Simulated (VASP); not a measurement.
# BAs (F-43m) in VASP: a series of runs, part 2 of 2

VASP 6.6.1. Earlier steps stand in the parts before.

### Step 4. G0W0 quasiparticle levels, PBE

Contents of POSCAR:

```
BAs
1.0
    0.0000000000      2.3885000000      2.3885000000
    2.3885000000      0.0000000000      2.3885000000
    2.3885000000      2.3885000000      0.0000000000
B As
1 1
Direct
    0.0000000000      0.0000000000      0.0000000000
    0.2500000000      0.2500000000      0.2500000000
```

Contents of INCAR.step1:

```
SYSTEM = BAs
ALGO = Normal ; EDIFF = 1E-8
ENCUT = 500 ; GGA = PE
ISMEAR = 0 ; LASPH = .True.
LCHARG = .False. ; LREAL = .False.
LWAVE = .True. ; NELM = 80
PREC = Accurate ; SIGMA = 0.01
```

Contents of INCAR.step2:

```
SYSTEM = BAs
ALGO = Exact ; EDIFF = 1E-8
ENCUT = 500 ; GGA = PE
ISMEAR = 0 ; ISTART = 1
LASPH = .True. ; LCHARG = .False.
LOPTICS = .True. ; LREAL = .False.
LWAVE = .True. ; NBANDS = 744
NELM = 1 ; PREC = Accurate
SIGMA = 0.01
```

Contents of INCAR.step3:

```
SYSTEM = BAs
ALGO = EVGW0 ; EDIFF = 1E-8
ENCUT = 500 ; ENCUTGW = 200
GGA = PE ; ISMEAR = 0
ISTART = 1 ; LASPH = .True.
LCHARG = .False. ; LREAL = .False.
LWAVE = .False. ; NBANDS = 744
NBANDSGW = 12 ; NELMGW = 1
NOMEGA = 48 ; PREC = Accurate
PRECFOCK = Fast ; SIGMA = 0.01
```

Contents of KPOINTS:

```
k-points
0
Gamma
  2 2 2
  0 0 0
```

Potentials or basis: VASP PAW PBE potentials, release 64 (B_GW, As_GW).

On the command line:

```
cat potpaw_PBE.64/B_GW/POTCAR potpaw_PBE.64/As_GW/POTCAR > POTCAR
cp INCAR.step1 INCAR
mpirun -np 1 vasp_std > vasp.out
cp INCAR.step2 INCAR
mpirun -np 1 vasp_std > vasp.out
cp INCAR.step3 INCAR
mpirun -np 1 vasp_std > vasp.out
```

OUTCAR:

```text
SYSTEM = BAs
   EDIFF = 1E-8
   ENCUT = 500
   ENCUTGW = 200
   GGA = PE
   ISMEAR = 0
   ISTART = 1
   LASPH = .True.
   LREAL = .False.
   NELMGW = 1
   PREC = Accurate
   PRECFOCK = Fast

 ion  position               nearest neighbor table
   1  0.000  0.000  0.000-   2 2.07   2 2.07   2 2.07   2 2.07
   2  0.250  0.250  0.250-   1 2.07   1 2.07   1 2.07   1 2.07

  LATTYP: Found a face centered cubic cell.
 ALAT       =     4.7770000000

  Lattice vectors:

 A1 = (   0.0000000000,   2.3885000000,   2.3885000000)
 A2 = (   2.3885000000,   0.0000000000,   2.3885000000)
 A3 = (   2.3885000000,   2.3885000000,   0.0000000000)

Analysis of symmetry for initial positions (statically):
=====================================================================
 Subroutine PRICEL returns:
 Original cell was already a primitive cell.

 Routine SETGRP: Setting up the symmetry group for a
 face centered cubic supercell.

 Subroutine GETGRP returns: Found 24 space group operations
 (whereof 24 operations were pure point group operations)
 out of a pool of 48 trial point group operations.

The static configuration has the point symmetry T_d .

Analysis of symmetry for dynamics (positions and initial velocities):
=====================================================================
 Subroutine PRICEL returns:
 Original cell was already a primitive cell.

 Routine SETGRP: Setting up the symmetry group for a
 face centered cubic supercell.

[... 98 lines left out ...]
   EFERMI_NEDOS =   21; number of points for ismear=-14 and -15
   IALGO  =     38    algorithm
   IMIX   =      4    mixing-type and parameters
     AMIX     =   0.40;   BMIX     =  1.00
     AMIX_MAG =   1.60;   BMIX_MAG =  1.00
  volume/ion in A,a.u.               =      13.63        91.95
  Fermi-wavevector in a.u.,A,eV,Ry     =   1.088018  2.056057 16.106360  1.183784
  Thomas-Fermi vector in A             =   2.224191
   LORBIT       =      0    0 simple, 1 ext, 2 COOP (PROOUT), +10 PAW based schemes
   GGA     = PE    functional components
   LHFCALC =     T    Hartree Fock is set to
   PRECFOCK=fast      Normal, Fast or Accurate (Low or Medium for compatibility)
   ENCUT4O =  -1.0   cutoff for four orbital integrals eV
   NKREDX  =     1    reduce k-point grid by
   NKREDY  =     1    reduce k-point grid by
   NKREDZ  =     1    reduce k-point grid by
   AEXX    =    1.0000 exact exchange contribution
   HFSCREEN=    0.0000 screening length (either q_TF or 0.3 A-1)
   HFSCREENC=   0.0000 screening length for correlation (either q_TF or 0.3 A-1)
   ENCUTFOCK=  -1.0 apply spherical cutoff to Coloumb kernel
   IVDW    =     0    specifies the selected vdW correction
   LEPSILON=     F    determine dielectric tensor
   LRPA    =     F    only Hartree local field effects (RPA)
   LRPAFORCE           =     F    calculate RPA forces
   ENCUTGW             = 200.0    cutoff for response function in eV
   ENCUTGWSOFT         = 160.0    soft cutoff for Coulomb kernel in GW response function in eV
   ENCUTLF             =  -1.0    cutoff for local field effects
   NELMGW              =     1    number of iterations in solving QP/BSE equation
   NELMHF              =     1    number of iterations in the inner HF iteration
   NKREDLFX            =     1    NKREDLFY  =   1   NKREDLFZ  =   1
 non-spin polarized calculation
 Gauss-broadening in eV      SIGMA  =   0.01
  energy-cutoff  :      500.00
  volume of cell :       27.25
 maximum number of plane-waves:       701
 NGX is ok and might be reduce to    28
   NGX = 13   NGY = 13   NGZ = 13
 maximum number of plane-waves:       190

 QP shifts <psi_nk| G(iteration)W_0 |psi_nk>: iteration 1
 for sc-GW calculations column KS-energies equals QP-energies in previous step
 and V_xc(KS)=  KS-energies - (<T + V_ion + V_H > + <T+V_H+V_ion>^1  + <V_x>^1)

 k-point   1 :       0.0000    0.0000    0.0000
  band No.  KS-energies  QP-energies   sigma(KS)   V_xc(KS)     V^pw_x(r,r')   Z            occupation Imag(sigma)

      1      -9.0114     -10.0306     -13.0275     -11.6137     -19.3632       0.7209       2.0000       1.0564
      2       6.4980       5.6812     -13.6856     -12.6621     -15.8180       0.7980       2.0000       0.1084
      3       6.4980       5.6812     -13.6856     -12.6621     -15.8180       0.7980       2.0000       0.1084
      4       6.4980       5.6812     -13.6856     -12.6621     -15.8180       0.7980       2.0000       0.1084
      5       9.6376       9.7376     -11.2021     -11.3295      -5.7515       0.7850       0.0000      -0.0616
      6       9.6376       9.7376     -11.2021     -11.3295      -5.7515       0.7850       0.0000      -0.0616
      7       9.6376       9.7376     -11.2021     -11.3295      -5.7515       0.7850       0.0000      -0.0616
      8      11.1849      11.4346     -12.2267     -12.5656      -5.5739       0.7367       0.0000      -0.1981
      9      16.0000      15.5880      -9.0480      -8.5570      -2.7113       0.8390       0.0000      -0.3358
     10      19.2405      19.0792     -10.5808     -10.3739      -4.2080       0.7793       0.0000      -0.2272
     11      19.2405      19.0792     -10.5808     -10.3739      -4.2080       0.7793       0.0000      -0.2272
     12      20.6419      20.2355      -9.2794      -8.7688      -2.2548       0.7960       0.0000      -0.5920
[... 20 lines left out ...]
      1      -4.8078      -5.6399     -13.3171     -12.2619     -18.2222       0.7886       2.0000       0.6890
      2      -2.0929      -3.2303     -13.2752     -11.8114     -17.1612       0.7770       2.0000       0.5018
      3       2.3342       1.5498     -12.8301     -11.8285     -15.6872       0.7832       2.0000       0.2005
      4       2.3342       1.5498     -12.8301     -11.8285     -15.6872       0.7832       2.0000       0.2005
      5       7.7806       7.4665     -10.2886      -9.8948      -4.9697       0.7975       0.0000      -0.0895
      6       7.8144       7.6145     -10.0352      -9.7859      -4.7002       0.8020       0.0000      -0.0840
      7      17.8486      18.2552     -11.7941     -12.3105      -4.6226       0.7875       0.0000      -0.4656
      8      17.8486      18.2552     -11.7941     -12.3105      -4.6226       0.7875       0.0000      -0.4656
      9      19.4361      19.7242     -11.2782     -11.6419      -4.0465       0.7921       0.0000      -0.4779
     10      23.7021      23.7014     -11.2968     -11.2959      -3.5950       0.7476       0.0000      -0.7743
     11      24.2029      24.0977     -10.7267     -10.5925      -4.0140       0.7844       0.0000      -0.4887
     12      24.2029      24.0977     -10.7267     -10.5925      -4.0140       0.7844       0.0000      -0.4887
```

OUTCAR.step2:

```text
SYSTEM = BAs
   EDIFF = 1E-8
   ENCUT = 500
   GGA = PE
[... 590 lines left out ...]
  --------------------------------------------------------------------------------------------------------------
     0.00000    38.26556    38.26556    38.26556    -0.00000    -0.00000     0.00000
     5.97187   -25.23810   -25.23810   -25.23810    -0.00000    -0.00000     0.00000
    11.94374    -3.28443    -3.28443    -3.28443    -0.00000    -0.00000     0.00000
    17.91560    -1.80922    -1.80922    -1.80922    -0.00000     0.00000    -0.00000
    23.88747    -0.63397    -0.63397    -0.63397    -0.00000     0.00000    -0.00000
    29.85934     0.02951     0.02951     0.02951     0.00000     0.00000    -0.00000
[... 92 lines left out ...]
   585.24306     0.99753     0.99753     0.99753     0.00000     0.00000    -0.00000
   591.21493     0.99758     0.99758     0.99758     0.00000     0.00000    -0.00000
```

It took 38 s on 1 thread of AMD EPYC 7R13 (Zen 3), shared host; peak memory 0.21 GiB.

Results:

```yaml
Quasiparticle_gap: 1.79 eV
Least_direct_quasiparticle_gap: 4.06 eV
Band_gap_of_the_starting_levels_on_the_mesh: 1.28 eV
Least_direct_gap_of_the_starting_levels_on_the_mesh: 3.14 eV
```

Caveat: the k points lie up to 1.14 Å⁻¹ apart, too coarse for converged energies, forces and pressures; bands, screening cutoff and mesh are small and nothing is extrapolated, so the quasiparticle values aren't converged.
